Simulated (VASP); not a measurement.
# GaP (F-43m) in VASP: notebook, part 2 of 3

VASP 6.6.1.

## Step 3: Single point, PBE

This run uses another cell than the first one, of 20.87 Å³/atom.

INCAR

```
PREC = Accurate
ENCUT = 500
EDIFF = 1E-6
ISMEAR = 0
SIGMA = 0.02
LREAL = F
LASPH = T
NELM = 120
ALGO = Normal
ISIF = 2
LWAVE = F
LCHARG = F
GGA = PE
NBANDS = 16
GGA_COMPAT = F
```

KPOINTS

```
regular mesh
0
Gamma
  12 12 12
```

POSCAR

```
GaP
1.0
    0.0000000000      2.7530578564      2.7530578564
    2.7530578564      0.0000000000      2.7530578564
    2.7530578564      2.7530578564      0.0000000000
Ga P
1 1
Direct
    0.0000000000      0.0000000000      0.0000000000
    0.2500000000      0.2500000000      0.2500000000
```

Potentials or basis: VASP PAW PBE potentials, release 64 (Ga_d, P).

Command:

```console
$ cat potpaw_PBE.64/Ga_d/POTCAR potpaw_PBE.64/P/POTCAR > POTCAR
$ mpirun -np 1 vasp_std > vasp.out
```

OUTCAR:

```text
PREC = Accurate
   ENCUT = 500
   EDIFF = 1E-6
   ISMEAR = 0
   LREAL = F
   LASPH = T
   NELM = 120
   ISIF = 2
   GGA = PE

 ion  position               nearest neighbor table
   1  0.000  0.000  0.000-   2 2.38   2 2.38   2 2.38   2 2.38
   2  0.250  0.250  0.250-   1 2.38   1 2.38   1 2.38   1 2.38

  LATTYP: Found a face centered cubic cell.
 ALAT       =     5.5061157128

  Lattice vectors:

 A1 = (   0.0000000000,   2.7530578564,   2.7530578564)
 A2 = (   2.7530578564,   0.0000000000,   2.7530578564)
 A3 = (   2.7530578564,   2.7530578564,   0.0000000000)

Analysis of symmetry for initial positions (statically):
=====================================================================
 Subroutine PRICEL returns:
 Original cell was already a primitive cell.

 Routine SETGRP: Setting up the symmetry group for a
 face centered cubic supercell.

 Subroutine GETGRP returns: Found 24 space group operations
 (whereof 24 operations were pure point group operations)
 out of a pool of 48 trial point group operations.

The static configuration has the point symmetry T_d .

Analysis of symmetry for dynamics (positions and initial velocities):
=====================================================================
 Subroutine PRICEL returns:
 Original cell was already a primitive cell.

 Routine SETGRP: Setting up the symmetry group for a
 face centered cubic supercell.

 Subroutine GETGRP returns: Found 24 space group operations
 (whereof 24 operations were pure point group operations)
 out of a pool of 48 trial point group operations.

The dynamic configuration has the point symmetry T_d .

 Subroutine INISYM returns: Found 24 space group operations
 (whereof 24 operations are pure point group operations),
 and found     1 'primitive' translations

----------------------------------------------------------------------------------------

                                     Primitive cell

  volume of cell :      41.7327

  direct lattice vectors                    reciprocal lattice vectors
     0.000000000  2.753057856  2.753057856    -0.181616234  0.181616234  0.181616234
     2.753057856  0.000000000  2.753057856     0.181616234 -0.181616234  0.181616234
     2.753057856  2.753057856  0.000000000     0.181616234  0.181616234 -0.181616234

  length of vectors
     3.893411759  3.893411759  3.893411759     0.314568545  0.314568545  0.314568545

  position of ions in fractional coordinates (direct lattice)
     0.000000000  0.000000000  0.000000000
     0.250000000  0.250000000  0.250000000

  ion indices of the primitive-cell ions
   primitive index   ion index
                 1           1
                 2           2

----------------------------------------------------------------------------------------

 KPOINTS: regular mesh

Automatic generation of k-mesh.
 Grid dimensions read from file:
 generate k-points for:   12   12   12

 Generating k-lattice:

  Cartesian coordinates                     Fractional coordinates (reciprocal lattice)
    -0.015134686  0.015134686  0.015134686     0.083333333  0.000000000  0.000000000
     0.015134686 -0.015134686  0.015134686     0.000000000  0.083333333  0.000000000
     0.015134686  0.015134686 -0.015134686     0.000000000  0.000000000  0.083333333

  Length of vectors
     0.026214045  0.026214045  0.026214045

  Shift w.r.t. Gamma in fractional coordinates (k-lattice)
     0.000000000  0.000000000  0.000000000

 Subroutine IBZKPT returns following result:
 ===========================================

 Found     72 irreducible k-points:

 Following reciprocal coordinates:
            Coordinates               Weight
  0.000000  0.000000  0.000000      1.000000
  0.083333  0.000000  0.000000      8.000000
  0.166667  0.000000  0.000000      8.000000
  0.250000  0.000000  0.000000      8.000000
  0.333333  0.000000  0.000000      8.000000
  0.416667  0.000000  0.000000      8.000000
[... 16 lines left out ...]
  0.500000  0.166667  0.000000     24.000000
 -0.416667  0.166667  0.000000     24.000000
 [... further k-points ...]
   k-points           NKPTS =     72   k-points in BZ     NKDIM =     72   number of bands    NBANDS=     16
   number of dos      NEDOS =    301   number of ions     NIONS =      2
   total plane-waves  NPLWV =  21952
   dimension x,y,z NGX =    28 NGY =   28 NGZ =   28
   dimension x,y,z NGXF=    56 NGYF=   56 NGZF=   56
   ions per type =               1   1
   NGX,Y,Z   is equivalent  to a cutoff of  11.96, 11.96, 11.96 a.u.
   NGXF,Y,Z  is equivalent  to a cutoff of  23.91, 23.91, 23.91 a.u.
 SYSTEM =  unknown system
   PREC   = accura    normal or accurate (medium, high low for compatibility)
   ISTART =      0    job   : 0-new  1-cont  2-samecut
   ICHARG =      2    charge: 1-file 2-atom 10-const
   ISPIN  =      1    spin polarized calculation?
   LNONCOLLINEAR =      F non collinear calculations
   LSORBIT =      F    spin-orbit coupling
   LASPH  =      T    aspherical Exc in radial PAW
   ENCUT  =  500.0 eV  36.75 Ry    6.06 a.u.   7.10  7.10  7.10*2*pi/ulx,y,z
   NELM   =    120;   NELMIN=  2; NELMDL= -5     # of ELM steps
   EDIFF  = 0.1E-05   stopping-criterion for ELM
   LREAL  =      F    real-space projection
[... 7 lines left out ...]
   TEBEG  =    0.0;   TEEND  =   0.0 temperature during run
   PSTRESS=    0.0 pullay stress
   NELECT =      18.0000    total number of electrons
   NUPDOWN=      -1.0000    fix difference up-down
   EMIN   =  10.00;   EMAX   =-10.00  energy-range for DOS
   EFERMI =   0.00;   METHOD = LEGACY
   ISMEAR =     0;   SIGMA  =   0.02  broadening in eV -4-tet -1-fermi 0-gaus
   EFERMI_NEDOS =   21; number of points for ismear=-14 and -15
   IALGO  =     38    algorithm
   IMIX   =      4    mixing-type and parameters
     AMIX     =   0.40;   BMIX     =  1.00
     AMIX_MAG =   1.60;   BMIX_MAG =  1.00
  volume/ion in A,a.u.               =      20.87       140.81
  Fermi-wavevector in a.u.,A,eV,Ry     =   1.236916  2.337433 20.816397  1.529962
  Thomas-Fermi vector in A             =   2.371505
   LORBIT       =      0    0 simple, 1 ext, 2 COOP (PROOUT), +10 PAW based schemes
   GGA     = PE    functional components
   LHFCALC =     F    Hartree Fock is set to
   AEXX    =    0.0000 exact exchange contribution
   IVDW    =     0    specifies the selected vdW correction
   LEPSILON=     F    determine dielectric tensor
   LRPA    =     F    only Hartree local field effects (RPA)
 non-spin polarized calculation
 Gauss-broadening in eV      SIGMA  =   0.02
  energy-cutoff  :      500.00
  volume of cell :       41.73
 maximum number of plane-waves:      1071
   NGX = 15   NGY = 15   NGZ = 15

 number of electron      18.0000009 magnetization

 Free energy of the ion-electron system (eV)
  ---------------------------------------------------
  ext. energy  EPLUGINS =         0.00000000
  ---------------------------------------------------
  free energy    TOTEN  =        -9.12785495 eV

  energy without entropy =       -9.12785495  energy(sigma->0) =       -9.12785495

 E-fermi :   4.4736     XC(G=0):  -9.6956

 val. band max:        4.3448520745   @ k =   0.0000   0.0000   0.0000
 cond. band min:       5.9206550229   @ k =   0.0000   0.0000   0.0000
 fundamental gap:      1.5758029483
 Fermi energy:         4.4735584790

 k-point     1 :       0.0000    0.0000    0.0000
  band No.  band energies     occupation
      1     -10.1560      2.00000
      2     -10.1560      2.00000
      3     -10.1560      2.00000
      4     -10.0653      2.00000
      5     -10.0653      2.00000
      6      -7.9217      2.00000
[... 8 lines left out ...]
     15      14.0905      0.00000
     16      14.0905      0.00000

 k-point     2 :       0.0833    0.0000    0.0000
  band No.  band energies     occupation
      1     -10.1615      2.00000
      2     -10.1541      2.00000
      3     -10.1541      2.00000
      4     -10.0653      2.00000
      5     -10.0653      2.00000
      6      -7.8348      2.00000
[... 8 lines left out ...]
     15      13.7428      0.00000
     16      13.7428      0.00000
[... 387 lines left out ...]
      5     -10.0565      2.00000
      6      -5.8154      2.00000
[... 8 lines left out ...]
     15      15.9497      0.00000
     16      16.4537      0.00000

 k-point    24 :      -0.4167    0.1667    0.0000
  band No.  band energies     occupation
      1     -10.2310      2.00000
      2     -10.1294      2.00000
      3     -10.1245      2.00000
      4     -10.0648      2.00000
      5     -10.0599      2.00000
      6      -5.7444      2.00000
[... 8 lines left out ...]
     15      14.6281      0.00000
     16      16.2227      0.00000

 [... further k-points ...]

------------------------ aborting loop because EDIFF is reached ----------------------------------------

  FORCE on cell =-STRESS in cart. coord.  units (eV):
  Direction    XX          YY          ZZ          XY          YZ          ZX
  --------------------------------------------------------------------------------------
  -------------------------------------------------------------------------------------
  Total       -0.0186779     -0.0186779     -0.0186779      0.0000000      0.0000000     -0.0000000
  in kB       -0.7170708     -0.7170708     -0.7170708      0.0000000      0.0000000     -0.0000000
  external PRESSURE =      -0.7170708 kB  Pullay stress =       0.0000000 kB

 VOLUME and BASIS-vectors are now :
 -----------------------------------------------------------------------------
  energy-cutoff  :      500.00
  volume of cell :       41.73
      direct lattice vectors                 reciprocal lattice vectors
     0.000000000  2.753057856  2.753057856    -0.181616234  0.181616234  0.181616234
     2.753057856  0.000000000  2.753057856     0.181616234 -0.181616234  0.181616234
     2.753057856  2.753057856  0.000000000     0.181616234  0.181616234 -0.181616234

 POSITION                                       TOTAL-FORCE (eV/Angst)
 -----------------------------------------------------------------------------------
      0.00000      0.00000      0.00000         0.000000      0.000000      0.000000
      1.37653      1.37653      1.37653        -0.000000     -0.000000     -0.000000
 -----------------------------------------------------------------------------------
    total drift:                                0.000001      0.000001      0.000001

  FREE ENERGIE OF THE ION-ELECTRON SYSTEM (eV)
  ---------------------------------------------------
  free  energy   TOTEN  =        -9.1278549458 eV

  energy  without entropy=       -9.1278549458  energy(sigma->0) =       -9.12785495
```

Wall time 28 s (1 thread of Intel Xeon 8259CL, shared host); peak memory 0.18 GiB.

Results:

- Free energy: -9.1279 eV
- Pressure: -0.1 GPa
- Band gap on the k mesh: 1.58 eV

Levels at points of the mesh, in eV from the valence-band top:
```csv
k point,band 5,band 6,band 7,band 8,band 9,band 10,band 11,band 12,band 13,band 14
"(0.00, 0.00, 0.00)",-14.41,-12.27,0.00,0.00,0.00,1.58,3.90,3.90,3.90,8.68
"(0.50, 0.00, 0.00)",-14.40,-10.30,-6.46,-1.07,-1.07,1.58,4.73,4.73,8.23,10.67
"(0.50, 0.50, 0.00)",-14.39,-9.44,-6.61,-2.58,-2.58,1.72,1.85,10.37,10.37,10.92
```

## Step 4: Single point, PBE

This run uses another cell than the first one, of 20.87 Å³/atom.

INCAR

```
SYSTEM = GaP
  ALGO = Normal
  EDIFF = 1E-6
  ENCUT = 500
  GGA = PE
  GGA_COMPAT = .False.
  ISIF = 2
  ISMEAR = 0
  LASPH = .True.
  LCHARG = .False.
  LREAL = .False.
  LWAVE = .False.
  NBANDS = 16
  NELM = 120
  PREC = Accurate
  SIGMA = 0.02
```

KPOINTS

```
k-points
0
Gamma
  12 12 12
  0 0 0
```

POSCAR is that of step 3.

Potentials or basis: VASP PAW PBE potentials, release 64 (Ga_d, P).

Command:

```console
$ cat potpaw_PBE.64/Ga_d/POTCAR potpaw_PBE.64/P/POTCAR > POTCAR
$ mpirun -np 1 vasp_std > vasp.out
```

OUTCAR:

```text
SYSTEM = GaP
   EDIFF = 1E-6
   ENCUT = 500
   GGA = PE
   ISIF = 2
   ISMEAR = 0
   LASPH = .True.
   LREAL = .False.
   NELM = 120
   PREC = Accurate

 ion  position               nearest neighbor table
   1  0.000  0.000  0.000-   2 2.38   2 2.38   2 2.38   2 2.38
   2  0.250  0.250  0.250-   1 2.38   1 2.38   1 2.38   1 2.38

  LATTYP: Found a face centered cubic cell.
 ALAT       =     5.5061157128

  Lattice vectors:

 A1 = (   0.0000000000,   2.7530578564,   2.7530578564)
 A2 = (   2.7530578564,   0.0000000000,   2.7530578564)
 A3 = (   2.7530578564,   2.7530578564,   0.0000000000)

Analysis of symmetry for initial positions (statically):
=====================================================================
 Subroutine PRICEL returns:
 Original cell was already a primitive cell.

 Routine SETGRP: Setting up the symmetry group for a
 face centered cubic supercell.

 Subroutine GETGRP returns: Found 24 space group operations
 (whereof 24 operations were pure point group operations)
 out of a pool of 48 trial point group operations.

The static configuration has the point symmetry T_d .

Analysis of symmetry for dynamics (positions and initial velocities):
=====================================================================
 Subroutine PRICEL returns:
 Original cell was already a primitive cell.

 Routine SETGRP: Setting up the symmetry group for a
 face centered cubic supercell.

 Subroutine GETGRP returns: Found 24 space group operations
 (whereof 24 operations were pure point group operations)
 out of a pool of 48 trial point group operations.

The dynamic configuration has the point symmetry T_d .

 Subroutine INISYM returns: Found 24 space group operations
 (whereof 24 operations are pure point group operations),
 and found     1 'primitive' translations

----------------------------------------------------------------------------------------

                                     Primitive cell

  volume of cell :      41.7327
[... 108 lines left out ...]
     AMIX     =   0.40;   BMIX     =  1.00
     AMIX_MAG =   1.60;   BMIX_MAG =  1.00
  volume/ion in A,a.u.               =      20.87       140.81
  Fermi-wavevector in a.u.,A,eV,Ry     =   1.236916  2.337433 20.816397  1.529962
  Thomas-Fermi vector in A             =   2.371505
   LORBIT       =      0    0 simple, 1 ext, 2 COOP (PROOUT), +10 PAW based schemes
   GGA     = PE    functional components
   LHFCALC =     F    Hartree Fock is set to
   AEXX    =    0.0000 exact exchange contribution
   IVDW    =     0    specifies the selected vdW correction
   LEPSILON=     F    determine dielectric tensor
   LRPA    =     F    only Hartree local field effects (RPA)
 non-spin polarized calculation
 Gauss-broadening in eV      SIGMA  =   0.02
  energy-cutoff  :      500.00
  volume of cell :       41.73
 maximum number of plane-waves:      1071
   NGX = 15   NGY = 15   NGZ = 15

 number of electron      18.0000009 magnetization

 Free energy of the ion-electron system (eV)
  ---------------------------------------------------
  ext. energy  EPLUGINS =         0.00000000
  ---------------------------------------------------
  free energy    TOTEN  =        -9.12785495 eV

  energy without entropy =       -9.12785495  energy(sigma->0) =       -9.12785495

 E-fermi :   4.4736     XC(G=0):  -9.6956

 val. band max:        4.3448520745   @ k =   0.0000   0.0000   0.0000
 cond. band min:       5.9206550229   @ k =   0.0000   0.0000   0.0000
 fundamental gap:      1.5758029483
 Fermi energy:         4.4735584790

 k-point     1 :       0.0000    0.0000    0.0000
  band No.  band energies     occupation
      1     -10.1560      2.00000
      2     -10.1560      2.00000
      3     -10.1560      2.00000
      4     -10.0653      2.00000
      5     -10.0653      2.00000
      6      -7.9217      2.00000
[... 433 lines left out ...]
      3     -10.1245      2.00000
      4     -10.0648      2.00000
      5     -10.0599      2.00000
      6      -5.7444      2.00000
[... 8 lines left out ...]
     15      14.6281      0.00000
     16      16.2227      0.00000

 [... further k-points ...]

------------------------ aborting loop because EDIFF is reached ----------------------------------------

  FORCE on cell =-STRESS in cart. coord.  units (eV):
  Direction    XX          YY          ZZ          XY          YZ          ZX
  --------------------------------------------------------------------------------------
  -------------------------------------------------------------------------------------
  Total       -0.0186779     -0.0186779     -0.0186779      0.0000000      0.0000000     -0.0000000
  in kB       -0.7170708     -0.7170708     -0.7170708      0.0000000      0.0000000     -0.0000000
  external PRESSURE =      -0.7170708 kB  Pullay stress =       0.0000000 kB

 VOLUME and BASIS-vectors are now :
 -----------------------------------------------------------------------------
  energy-cutoff  :      500.00
  volume of cell :       41.73
      direct lattice vectors                 reciprocal lattice vectors
     0.000000000  2.753057856  2.753057856    -0.181616234  0.181616234  0.181616234
     2.753057856  0.000000000  2.753057856     0.181616234 -0.181616234  0.181616234
     2.753057856  2.753057856  0.000000000     0.181616234  0.181616234 -0.181616234

 POSITION                                       TOTAL-FORCE (eV/Angst)
 -----------------------------------------------------------------------------------
      0.00000      0.00000      0.00000         0.000000      0.000000      0.000000
      1.37653      1.37653      1.37653        -0.000000     -0.000000     -0.000000
 -----------------------------------------------------------------------------------
    total drift:                                0.000001      0.000001      0.000001

  FREE ENERGIE OF THE ION-ELECTRON SYSTEM (eV)
  ---------------------------------------------------
  free  energy   TOTEN  =        -9.1278549458 eV

  energy  without entropy=       -9.1278549458  energy(sigma->0) =       -9.12785495
```

OSZICAR:

```text
N       E                     dE             d eps       ncg     rms          rms(c)
DAV:   1     0.802996653213E+02    0.80300E+02   -0.87507E+03  2360   0.155E+03
DAV:   2    -0.312634423778E+01   -0.83426E+02   -0.79642E+02  2624   0.309E+02
DAV:   3    -0.928148505525E+01   -0.61551E+01   -0.61329E+01  2872   0.648E+01
DAV:   4    -0.938569851892E+01   -0.10421E+00   -0.10419E+00  2864   0.910E+00
DAV:   5    -0.938770038109E+01   -0.20019E-02   -0.20017E-02  3016   0.111E+00    0.411E+00
DAV:   6    -0.915161776744E+01    0.23608E+00   -0.37595E-01  3576   0.101E+01    0.270E+00
DAV:   7    -0.912697620250E+01    0.24642E-01   -0.89440E-02  3072   0.196E+00    0.109E+00
DAV:   8    -0.912730384748E+01   -0.32764E-03   -0.12899E-02  2704   0.136E+00    0.174E-01
DAV:   9    -0.912770586436E+01   -0.40202E-03   -0.13086E-03  2944   0.506E-01    0.828E-02
DAV:  10    -0.912778158658E+01   -0.75722E-04   -0.11147E-04  3544   0.108E-01    0.416E-02
DAV:  11    -0.912785533318E+01   -0.73747E-04   -0.10188E-04  2680   0.832E-02    0.512E-03
DAV:  12    -0.912785494579E+01    0.38739E-06   -0.28889E-06  2832   0.216E-02
   1 F= -.91278549E+01 E0= -.91278549E+01  d E =-.202476E-22
```

stdout:

```text
POSCAR found type information on POSCAR GaP
 POSCAR found :  2 types and       2 ions
 scaLAPACK will be used
 LDA part: xc-table for (Slater+PW92), standard interpolation
 POSCAR, INCAR and KPOINTS ok, starting setup
 FFT: planning ... GRIDC
 FFT: planning ... GRID_SOFT
 FFT: planning ... GRID
 WAVECAR not read
 entering main loop
```

Wall time 30 s (1 thread of Intel Xeon 8259CL, shared host); peak memory 0.18 GiB.

What came out:

```
Free energy            : -9.1279 eV
Pressure               : -0.1 GPa
Band gap on the k mesh : 1.58 eV
```

## Step 5: Single point, PBE (21.49 Å³/atom)

This run uses another cell than the first one, of 21.49 Å³/atom.

INCAR

```
SYSTEM = GaP
PREC = Accurate
ENCUT = 500
EDIFF = 1E-6
ISMEAR = 0
SIGMA = 0.02
LREAL = .FALSE.
LASPH = .TRUE.
NELM = 120
ALGO = Normal
ISIF = 2
LWAVE = .FALSE.
LCHARG = .FALSE.
GGA = PE
NBANDS = 16
GGA_COMPAT = .FALSE.
```

KPOINTS

```
regular mesh
0
G
  12 12 12
  0 0 0
```

POSCAR

```
GaP
1.0
    0.0000000000      2.7803176278      2.7803176278
    2.7803176278      0.0000000000      2.7803176278
    2.7803176278      2.7803176278      0.0000000000
Ga P
1 1
Direct
    0.0000000000      0.0000000000      0.0000000000
    0.2500000000      0.2500000000      0.2500000000
```

Command:

```console
$ cat potpaw_PBE.64/Ga_d/POTCAR potpaw_PBE.64/P/POTCAR > POTCAR
$ mpirun -np 1 vasp_std > vasp.out
```

Wall time 42 s (1 thread of Intel Xeon 8259CL, shared host); peak memory 0.2 GiB.

The run converged. Its results:

```
Free energy            : -9.1194 eV
Pressure               : -2.2 GPa
Band gap on the k mesh : 1.34 eV
```

Levels at points of the mesh, in eV from the valence-band top:
```
           k point  band 6  band 7  band 8  band 9  band 10  band 11  band 12  band 13
(0.00, 0.00, 0.00)  -12.06    0.00    0.00    0.00     1.34     3.90     3.90     3.90
(0.50, 0.00, 0.00)  -10.18   -6.30   -1.03   -1.03     1.49     4.73     4.73     8.16
(0.50, 0.50, 0.00)   -9.36   -6.48   -2.48   -2.48     1.78     1.87    10.15    10.15
```

A k mesh can miss the band edges.

(Continued in part 3 of 3.)
